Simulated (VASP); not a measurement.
# AlGa2Sb3 (P1) in VASP: single point with PBE

Aim: the single point of AlGa2Sb3 with PBE.

All numbers are computed with VASP 6.6.1; they aren't measurements. Logs are shortened: lines on timing, memory, paths and dates and some standing lists are left out, and cuts for length are marked.

## 1. The cell of the first run

The typed cell holds 12 atoms: a = 4.406 Å, b = 7.615 Å, c = 10.758 Å, α = 89.93°, β = 90.00°, γ = 89.99°.

## 2. Single point, PBE

INCAR

```
ALGO = Fast
EDIFF = 1E-6
ENCUT = 520
GGA = PE
ISIF = 2
ISMEAR = 0
LASPH = T
LCHARG = T
LELF = T
LREAL = F
LVHAR = T
LWAVE = F
NBANDS = 56
NELM = 100
PREC = Accurate
SIGMA = 0.2
```

KPOINTS

```
k-points
0
Gamma
  6 4 2
```

POSCAR

```
AlGa2Sb3
1.0
    2.2025871884     -3.8157209015     -0.0001230695
   -6.5939108769     -3.8080799120     -0.0044654541
   -0.0053634639     -0.0033379459    -10.7575761613
Al Ga Sb
2 4 6
Direct
    0.4998351387      0.8333986180      0.5836426661
    0.9997927305      0.3332647084      0.5835528349
   -0.0000498708     -0.0001677054      0.2496753623
    0.5000292448      0.4999364575      0.2498187380
    0.9999793834      0.6665145079      0.9169655408
    0.5003748444      0.1666482514      0.9170991153
    0.0003406480     -0.0000042625      0.0000063678
    0.5000350206      0.5001095106      0.0000963866
    0.4999537120      0.8334101886      0.3330395325
    1.0000107264      0.3333060600      0.3329795217
    0.9998434615      0.6667507279      0.6664952709
    0.4998549607      0.1668329375      0.6666286632
```

Potentials or basis: VASP PAW PBE potentials, release 64 (Al, Ga_d, Sb).

Launch:

```console
$ cat potpaw_PBE.64/Al/POTCAR potpaw_PBE.64/Ga_d/POTCAR potpaw_PBE.64/Sb/POTCAR > POTCAR
$ mpirun -np 1 vasp_std > vasp.out
```

OUTCAR:

```text
EDIFF = 1E-6
   ENCUT = 520
   GGA = PE
   ISIF = 2
   ISMEAR = 0
   LASPH = T
   LREAL = F
   NELM = 100
   PREC = Accurate

 ion  position               nearest neighbor table
   1  0.500  0.833  0.584-  12 2.69  11 2.69  11 2.69   9 2.70
   2  1.000  0.333  0.584-  11 2.69  12 2.69  12 2.69  10 2.70
   3  1.000  1.000  0.250-   7 2.69  10 2.69   9 2.69   9 2.69
   4  0.500  0.500  0.250-   8 2.69   9 2.69  10 2.69  10 2.69
   5  1.000  0.667  0.917-   7 2.69   8 2.69   8 2.69  11 2.69
   6  0.500  0.167  0.917-   8 2.69   7 2.69   7 2.69  12 2.69
   7  0.000  1.000  0.000-   3 2.69   5 2.69   6 2.69   6 2.69
   8  0.500  0.500  0.000-   4 2.69   6 2.69   5 2.69   5 2.69
   9  0.500  0.833  0.333-   4 2.69   3 2.69   3 2.69   1 2.70
  10  0.000  0.333  0.333-   3 2.69   4 2.69   4 2.69   2 2.70
  11  1.000  0.667  0.666-   2 2.69   1 2.69   1 2.69   5 2.69
  12  0.500  0.167  0.667-   1 2.69   2 2.69   2 2.69   6 2.69

  LATTYP: Found a triclinic cell.
 ALAT       =     7.6145356529
 B/A-ratio  =     1.4127687500
 C/A-ratio  =     0.5786045330
 COS(alpha) =     0.0000474114
 COS(beta)  =     0.0002058845
 COS(gamma) =     0.0011733632

  Lattice vectors:

 A1 = (  -6.5939108769,  -3.8080799120,  -0.0044654541)
 A2 = (  -0.0053634639,  -0.0033379459, -10.7575761613)
 A3 = (   2.2025871884,  -3.8157209015,  -0.0001230695)

Analysis of symmetry for initial positions (statically):
=====================================================================
 Subroutine PRICEL returns:
 Original cell was already a primitive cell.

 Routine SETGRP: Setting up the symmetry group for a
 triclinic supercell.

 Subroutine GETGRP returns: Found  1 space group operations
 (whereof  1 operations were pure point group operations)
 out of a pool of  2 trial point group operations.

The static configuration has the point symmetry C_1 .

Analysis of symmetry for dynamics (positions and initial velocities):
=====================================================================
 Subroutine PRICEL returns:
 Original cell was already a primitive cell.

 Routine SETGRP: Setting up the symmetry group for a
 triclinic supercell.

 Subroutine GETGRP returns: Found  1 space group operations
 (whereof  1 operations were pure point group operations)
 out of a pool of  2 trial point group operations.

The dynamic configuration has the point symmetry C_1 .

 Subroutine INISYM returns: Found  1 space group operations
 (whereof  1 operations are pure point group operations),
 and found     1 'primitive' translations

----------------------------------------------------------------------------------------

                                     Primitive cell

  volume of cell :     360.8967

  direct lattice vectors                    reciprocal lattice vectors
     2.202587188 -3.815720902 -0.000123069     0.113510869 -0.196550648  0.000004394
    -6.593910877 -3.808079912 -0.004465454    -0.113738671 -0.065654527  0.000077079
    -0.005363464 -0.003337946-10.757576161     0.000045914  0.000029502 -0.092957775

  length of vectors
     4.405804845  7.614535653 10.757578016     0.226973290  0.131327865  0.092957791

  position of ions in fractional coordinates (direct lattice)
     0.499835139  0.833398618  0.583642666
     0.999792730  0.333264708  0.583552835
     0.999950129  0.999832295  0.249675362
     0.500029245  0.499936457  0.249818738
     0.999979383  0.666514508  0.916965541
     0.500374844  0.166648251  0.917099115
     0.000340648  0.999995738  0.000006368
     0.500035021  0.500109511  0.000096387
     0.499953712  0.833410189  0.333039533
     0.000010726  0.333306060  0.332979522
     0.999843461  0.666750728  0.666495271
     0.499854961  0.166832937  0.666628663

  ion indices of the primitive-cell ions
   primitive index   ion index
                 1           1
                 2           2
                 3           3
                 4           4
                 5           5
                 6           6
                 7           7
                 8           8
                 9           9
                10          10
                11          11
                12          12

----------------------------------------------------------------------------------------

 KPOINTS: k-points

Automatic generation of k-mesh.
 Grid dimensions read from file:
 generate k-points for:    6    4    2

 Generating k-lattice:

  Cartesian coordinates                     Fractional coordinates (reciprocal lattice)
     0.018918478 -0.032758441  0.000000732     0.166666667  0.000000000  0.000000000
    -0.028434668 -0.016413632  0.000019270    -0.000000000  0.250000000  0.000000000
     0.000022957  0.000014751 -0.046478888    -0.000000000  0.000000000  0.500000000

  Length of vectors
     0.037828882  0.032831966  0.046478896

  Shift w.r.t. Gamma in fractional coordinates (k-lattice)
     0.000000000  0.000000000  0.000000000

 Subroutine IBZKPT returns following result:
 ===========================================

 Found     28 irreducible k-points:

 Following reciprocal coordinates:
            Coordinates               Weight
  0.000000  0.000000  0.000000      1.000000
  0.166667  0.000000 -0.000000      2.000000
  0.333333  0.000000  0.000000      2.000000
  0.500000  0.000000  0.000000      1.000000
  0.000000  0.250000 -0.000000      2.000000
  0.166667  0.250000 -0.000000      2.000000
[... 16 lines left out ...]
 -0.333333  0.250000  0.500000      2.000000
 -0.166667  0.250000  0.500000      2.000000
 [... further k-points ...]
   k-points           NKPTS =     28   k-points in BZ     NKDIM =     28   number of bands    NBANDS=     56
   number of dos      NEDOS =    301   number of ions     NIONS =     12
   total plane-waves  NPLWV = 172800
   dimension x,y,z NGX =    36 NGY =   60 NGZ =   80
   dimension x,y,z NGXF=    72 NGYF=  120 NGZF=  160
   ions per type =               2   4   6
   NGX,Y,Z   is equivalent  to a cutoff of  13.58, 13.10, 12.36 a.u.
   NGXF,Y,Z  is equivalent  to a cutoff of  27.17, 26.20, 24.73 a.u.
 SYSTEM =  unknown system
   PREC   = accura    normal or accurate (medium, high low for compatibility)
   ISTART =      0    job   : 0-new  1-cont  2-samecut
   ICHARG =      2    charge: 1-file 2-atom 10-const
   ISPIN  =      1    spin polarized calculation?
   LNONCOLLINEAR =      F non collinear calculations
   LSORBIT =      F    spin-orbit coupling
   LASPH  =      T    aspherical Exc in radial PAW
   ENCUT  =  520.0 eV  38.22 Ry    6.18 a.u.   8.19 14.16 20.00*2*pi/ulx,y,z
   NELM   =    100;   NELMIN=  2; NELMDL= -5     # of ELM steps
   EDIFF  = 0.1E-05   stopping-criterion for ELM
   LREAL  =      F    real-space projection
   EDIFFG = 0.1E-04   stopping-criterion for IOM
   NSW    =      0    number of steps for IOM
   IBRION =     -1    ionic relax: 0-MD 1-quasi-New 2-CG
   NFREE  =      0    steps in history (QN), initial steepest desc. (CG)
   ISIF   =      2    stress and relaxation
   ISYM   =      2    0-nonsym 1-usesym 2-fastsym
   POTIM  = 0.5000    time-step for ionic-motion
   TEBEG  =    0.0;   TEEND  =   0.0 temperature during run
   PSTRESS=    0.0 pullay stress
   NELECT =      88.0000    total number of electrons
   NUPDOWN=      -1.0000    fix difference up-down
   EMIN   =  10.00;   EMAX   =-10.00  energy-range for DOS
   EFERMI =   0.00;   METHOD = LEGACY
   ISMEAR =     0;   SIGMA  =   0.20  broadening in eV -4-tet -1-fermi 0-gaus
   EFERMI_NEDOS =   21; number of points for ismear=-14 and -15
   IALGO  =     68    algorithm
   IMIX   =      4    mixing-type and parameters
     AMIX     =   0.40;   BMIX     =  1.00
     AMIX_MAG =   1.60;   BMIX_MAG =  1.00
  volume/ion in A,a.u.               =      30.07       202.95
  Fermi-wavevector in a.u.,A,eV,Ry     =   1.022762  1.932741 14.232279  1.046043
  Thomas-Fermi vector in A             =   2.156459
   LORBIT       =      0    0 simple, 1 ext, 2 COOP (PROOUT), +10 PAW based schemes
   GGA     = PE    functional components
   LHFCALC =     F    Hartree Fock is set to
   AEXX    =    0.0000 exact exchange contribution
   IVDW    =     0    specifies the selected vdW correction
   LEPSILON=     F    determine dielectric tensor
   LRPA    =     F    only Hartree local field effects (RPA)
 non-spin polarized calculation
 RMM-DIIS sequential band-by-band and
 Gauss-broadening in eV      SIGMA  =   0.20
  energy-cutoff  :      520.00
  volume of cell :      360.90
 maximum number of plane-waves:      9750
 NGX is ok and might be reduce to    36

 number of electron      88.0000022 magnetization

 Free energy of the ion-electron system (eV)
  ---------------------------------------------------
  ext. energy  EPLUGINS =         0.00000000
  ---------------------------------------------------
  free energy    TOTEN  =       -45.86713445 eV

  energy without entropy =      -45.85836001  energy(sigma->0) =      -45.86274723

 E-fermi :   4.5202     XC(G=0):  -8.7473

 val. band max:        4.4530934672   @ k =   0.0000   0.0000   0.0000
 cond. band min:       4.8939047499   @ k =  -0.0000   0.0000   0.5000
 fundamental gap:      0.4408112827
 Fermi energy:         4.5201862429

 k-point     1 :       0.0000    0.0000    0.0000
  band No.  band energies     occupation
      1     -10.4801      2.00000
      2     -10.4665      2.00000
      3     -10.4664      2.00000
      4     -10.4546      2.00000
      5     -10.4462      2.00000
      6     -10.4462      2.00000
[... 48 lines left out ...]
     55       8.0728      0.00000
     56       8.1003      0.00000

 k-point     2 :       0.1667    0.0000   -0.0000
  band No.  band energies     occupation
      1     -10.4790      2.00000
      2     -10.4685      2.00000
      3     -10.4664      2.00000
      4     -10.4556      2.00000
      5     -10.4478      2.00000
      6     -10.4456      2.00000
[... 48 lines left out ...]
     55       7.9158      0.00000
     56       8.1028      0.00000

 k-point     3 :       0.3333    0.0000    0.0000
  band No.  band energies     occupation
      1     -10.4783      2.00000
      2     -10.4739      2.00000
      3     -10.4668      2.00000
      4     -10.4604      2.00000
      5     -10.4479      2.00000
      6     -10.4453      2.00000
[... 1172 lines left out ...]
 k-point    23 :      -0.3333    0.2500    0.5000
  band No.  band energies     occupation
      1     -10.4785      2.00000
      2     -10.4756      2.00000
      3     -10.4661      2.00000
      4     -10.4617      2.00000
      5     -10.4473      2.00000
      6     -10.4457      2.00000
[... 48 lines left out ...]
     55       8.0361      0.00000
     56       8.4162      0.00000

 k-point    24 :      -0.1667    0.2500    0.5000
  band No.  band energies     occupation
      1     -10.4774      2.00000
      2     -10.4701      2.00000
      3     -10.4647      2.00000
      4     -10.4568      2.00000
      5     -10.4480      2.00000
      6     -10.4464      2.00000
[... 48 lines left out ...]
     55       8.1713      0.00000
     56       8.3432      0.00000

 [... further k-points ...]

------------------------ aborting loop because EDIFF is reached ----------------------------------------

  FORCE on cell =-STRESS in cart. coord.  units (eV):
  Direction    XX          YY          ZZ          XY          YZ          ZX
  --------------------------------------------------------------------------------------
  -------------------------------------------------------------------------------------
  Total        0.2137469      0.1863460      0.2126324     -0.0064764      0.0025075      0.0005481
  in kB        0.9489157      0.8272709      0.9439676     -0.0287516      0.0111321      0.0024334
  external PRESSURE =       0.9067181 kB  Pullay stress =       0.0000000 kB

 VOLUME and BASIS-vectors are now :
 -----------------------------------------------------------------------------
  energy-cutoff  :      520.00
  volume of cell :      360.90
      direct lattice vectors                 reciprocal lattice vectors
     2.202587188 -3.815720902 -0.000123069     0.113510869 -0.196550648  0.000004394
    -6.593910877 -3.808079912 -0.004465454    -0.113738671 -0.065654527  0.000077079
    -0.005363464 -0.003337946-10.757576161     0.000045914  0.000029502 -0.092957775

 POSITION                                       TOTAL-FORCE (eV/Angst)
 -----------------------------------------------------------------------------------
     -4.39756     -5.08283     -6.28236         0.002413      0.001793     -0.001989
      0.00148     -5.08598     -6.27923         0.001833      0.000119     -0.004243
     -4.39167     -7.62381     -2.69049         0.000123      0.000510      0.005220
     -2.19652     -3.81260     -2.68974         0.000661      0.001739      0.008187
     -2.19731     -6.35684     -9.86743        -0.000016     -0.000541     -0.009638
     -0.00166     -2.54696     -9.86657         0.000487      0.002571     -0.009299
     -6.59313     -3.80936     -0.00453        -0.001359     -0.000602      0.004442
     -2.19631     -3.81245     -0.00333        -0.000078      0.000073      0.003406
     -4.39603     -5.08249     -3.58648        -0.000842     -0.001308      0.008190
     -2.19955     -1.27041     -3.58354        -0.000751     -0.001589      0.009066
     -2.19783     -6.35639     -7.17297        -0.001059     -0.001834     -0.007786
     -0.00268     -2.54485     -7.17212        -0.001412     -0.000930     -0.005557
 -----------------------------------------------------------------------------------
    total drift:                               -0.000134     -0.000121     -0.002445

  FREE ENERGIE OF THE ION-ELECTRON SYSTEM (eV)
  ---------------------------------------------------
  free  energy   TOTEN  =       -45.8671344513 eV

  energy  without entropy=      -45.8583600072  energy(sigma->0) =      -45.86274723
```

Run time: 12 min. Hardware: 1 thread of Oxide Virtual Turin-like, shared host; peak memory 0.67 GiB.

Results:

```yaml
Free_energy: -45.8671 eV
Pressure: 0.1 GPa
Largest_force: 0.010 eV/Å
Band_gap_on_the_k_mesh: 0.05 eV
```

Forces on the atoms (eV/Å):
```
Al   0.002  0.002 -0.002
Al   0.002  0.000 -0.004
Ga   0.000  0.001  0.005
Ga   0.001  0.002  0.008
Ga   0.000 -0.001 -0.010
Ga   0.000  0.003 -0.009
Sb  -0.001 -0.001  0.004
Sb   0.000  0.000  0.003
Sb  -0.001 -0.001  0.008
Sb  -0.001 -0.002  0.009
Sb  -0.001 -0.002 -0.008
Sb  -0.001 -0.001 -0.006
```

Caveat: the smearing spreads over this small gap; semilocal functionals underestimate gaps, and a narrow one can read as zero; spin-orbit coupling is left out, which moves the levels of the heavy elements. A k mesh can miss the band edges.

The gap in the log of VASP goes by the Fermi energy; the results here count the filled bands.